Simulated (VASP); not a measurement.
CsCl, 2 atoms in the cell. The structure is trigonal, space group R-3m (No. 166). The conventional cell has a = 4.838 Å, b = 4.838 Å, c = 12.799 Å, α = 90.00°, β = 90.00°, γ = 120.00°. Within 4.6 Å of Cs (site symmetry -3m) lie 6 Cl at 3.51 Å. Within 4.6 Å of Cl (site symmetry -3m) lie 6 Cs at 3.51 Å.  This cell differs from its parent crystal: ratio of the length along [111] to the lengths across it x 1.08, volume and fractional coordinates fixed.

| Property | Result |
| --- | --- |
| Program | VASP 6.6.1 |
| Task | single point |
| Functional | PBEsol |
| Potentials or basis | VASP PAW PBE potentials, release 64 (Cs_sv, Cl) |
| Cutoff | 500 eV |
| k mesh | 6 × 6 × 6 |
| Occupations | gaussian, width 0.05 eV |
| Spin | no spin polarisation |
| Dipole correction | no |
| Further INCAR settings | ALGO = Normal; EDIFF = 1e-06; NBANDS = 15 |

Potentials or basis: VASP PAW PBE potentials, release 64 (Cs_sv, Cl).

Command:

```console
$ cat potpaw_PBE.64/Cs_sv/POTCAR potpaw_PBE.64/Cl/POTCAR > POTCAR
$ mpirun -np 1 vasp_std > vasp.out
```

Hardware: 1 thread of AMD EPYC 7R13 (shared host).

**Question.** How long does it take, and how much memory?

**Answer.** Wall time 72 s on 1 thread of AMD EPYC 7R13 (shared host), peak memory 0.22 GiB. Counts: scf iterations 13, k points 32.
